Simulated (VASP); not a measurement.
Set up this calculation in VASP 6.6.1, as the native input.

```
Task                   : single point
Functional             : r2SCAN
Potentials or basis    : VASP PAW PBE potentials, release 64 (Ca_sv)
Cutoff                 : 520 eV
k mesh                 : 14 × 14 × 14
Occupations            : gaussian, width 0.1 eV
Spin                   : no spin polarisation
Dipole correction      : no
Further INCAR settings : ALGO = Normal; EDIFF = 1e-06; NBANDS = 11
```

The system is Ca.

```
Ca
1.0
    -2.16676    2.16676    2.16676
     2.16676   -2.16676    2.16676
     2.16676    2.16676   -2.16676
Ca
1
Direct
  0.00000 0.00000 0.00000
```

This isn't the form of Ca at room conditions, which is fcc.

One way to write it, as run:

POSCAR

```
Ca
1.0
   -2.1667648629      2.1667648629      2.1667648629
    2.1667648629     -2.1667648629      2.1667648629
    2.1667648629      2.1667648629     -2.1667648629
Ca
1
Direct
    0.0000000000      0.0000000000      0.0000000000
```

INCAR.step1

```
ALGO     = Normal         # electronic algorithm
EDIFF    = 1E-4           # SCF threshold, eV
ENCUT    = 520            # plane-wave cutoff, eV
GGA      = PE             # functional
ISMEAR   = 0              # smearing method
LASPH    = True           # aspherical terms in the spheres
LCHARG   = False          # write CHGCAR
LREAL    = False          # projectors in reciprocal space
LWAVE    = True           # write WAVECAR
NBANDS   = 11             # bands
NELM     = 80             # most SCF steps
PREC     = Accurate       # precision mode
SIGMA    = 0.1            # smearing width, eV
```

INCAR.step2

```
ALGO     = Normal         # electronic algorithm
EDIFF    = 1E-6           # SCF threshold, eV
ENCUT    = 520            # plane-wave cutoff, eV
ISIF     = 2              # what is computed and relaxed
ISMEAR   = 0              # smearing method
ISTART   = 1            
LASPH    = True           # aspherical terms in the spheres
LCHARG   = False          # write CHGCAR
LMIXTAU  = True         
LREAL    = False          # projectors in reciprocal space
LWAVE    = False          # write WAVECAR
METAGGA  = R2SCAN         # meta-GGA
NBANDS   = 11             # bands
NELM     = 80             # most SCF steps
PREC     = Accurate       # precision mode
SIGMA    = 0.1            # smearing width, eV
```

KPOINTS

```
k-points
0
Gamma
  14 14 14
```

Potentials or basis: VASP PAW PBE potentials, release 64 (Ca_sv).

Launch:

```bash
$ cat potpaw_PBE.64/Ca_sv/POTCAR > POTCAR
$ cp INCAR.step1 INCAR
$ mpirun -np 1 vasp_std > vasp.out
$ cp INCAR.step2 INCAR
$ mpirun -np 1 vasp_std > vasp.out
```

Results of the run:

The pressure is 1.3 GPa. The band gap on the k mesh is zero (bands 5 and 6 overlap by 0.37 eV).

Caveat: the PAW data sets were made with another functional, which shifts forces and pressure a little.

It took 4.2 min on 1 thread of Oxide Virtual Turin-like Processor, on a shared host, peak memory 0.16 GiB.
